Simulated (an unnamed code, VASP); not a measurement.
## One calculation of CsH, two programs

The input POSCAR:

```
CsH
1.0
   -0.0797316639      3.1892665553      3.1892665553
    3.1892665553     -0.0797316639      3.1892665553
    3.1095348914      3.1095348914      0.0000000000
Cs H
1 1
Direct
    0.0000000000      0.0000000000      0.0000000000
    0.5000000000      0.5000000000      0.5000000000
```

Contents of INCAR.step1:

```
  ALGO = Normal
  EDIFF = 1E-4
  ENCUT = 520
  GGA = PE
  ISMEAR = 0
  LASPH = True
  LCHARG = False
  LREAL = False
  LWAVE = True
  NBANDS = 12
  NELM = 100
  PREC = Accurate
  SIGMA = 0.01
```

File INCAR.step2:

```
  ALGO = Normal
  EDIFF = 1E-7
  ENCUT = 520
  ISIF = 2
  ISMEAR = 0
  ISTART = 1
  LASPH = True
  LCHARG = False
  LMIXTAU = True
  LREAL = False
  LWAVE = False
  METAGGA = R2SCAN
  NBANDS = 12
  NELM = 100
  PREC = Accurate
  SIGMA = 0.01
```

KPOINTS

```
k-points
0
Gamma
  8 8 8
```

Input for the unnamed code:

```yaml
crystal:
  lattice:
    - [-0.0797316639, 3.1892665553, 3.1892665553]
    - [3.1892665553, -0.0797316639, 3.1892665553]
    - [3.1095348914, 3.1095348914, 0.0]
  atoms:
    - { symbol: Cs, position: [0.0, 0.0, 0.0] }
    - { symbol: H, position: [0.5, 0.5, 0.5] }
kpoints:
  mp_grid: { grid: [8, 8, 8] }
  band_path:
    path:
      - [0.0, 0.0, 0.0]
      - [0.5, 0.0, 0.5]
      - [0.625, 0.25, 0.625]
      - [0.375, 0.375, 0.75]
      - [0.5, 0.5, 0.5]
      - [0.5, 0.25, 0.75]
      - [0.0, 0.0, 0.5]
      - [0.0, 0.5, 0.0]
    npoints: 1
hamiltonian:
  xc: r2scan
scf:
  occupations: { method: fixed }
  n_extra_bands: 4
output:
  forces: true
  stress: true
  eigenvalues: true
```

Change from the starting cell: shear_xy strain -5.0%.

Alike in both runs: task single point; functional r2SCAN; k mesh 8 × 8 × 8; no spin polarisation.

|  | VASP | unnamed code |
| --- | --- | --- |
| version | VASP 6.6.1 | unnamed code |
| potentials or method | VASP PAW PBE potentials, release 64 (Cs_sv, H) | plane waves, PAW |
| plane-wave cutoff (eV) | 520 | 500 |
| occupations | gaussian, width 0.01 eV | fixed |
| valence electrons in the cell | 10 | 10 |

The unnamed code gave:

| Property | Result |
| --- | --- |
| gap on the k mesh at the Fermi level (eV) | 2.67 |
| pressure (GPa) | 0.0 |
| traceless stress, the component that is largest in VASP (GPa) | 0.23 |

Task: What did VASP give for the same quantities?

Result: gap on the k mesh at the Fermi level (eV): 2.65; pressure (GPa): 0.0; traceless stress, the component that is largest in VASP (GPa): 0.23.

VASP's potentials were made for PBE, not for r2SCAN.

Spin-orbit coupling is off throughout.

Run times:

- unnamed code: 11 s of wall time on 2 threads of an Arm Neoverse N1, started by `dft run input.yaml --threads 2 --pin off --max-ram 2211MiB --backend cpu --events-out ev --progress --plain --runs-dir out`.

Each run was timed once on a shared host, so it is rough. A run may also have computed things that aren't shown. The unnamed code was a development build. These times show the scale of the cost.
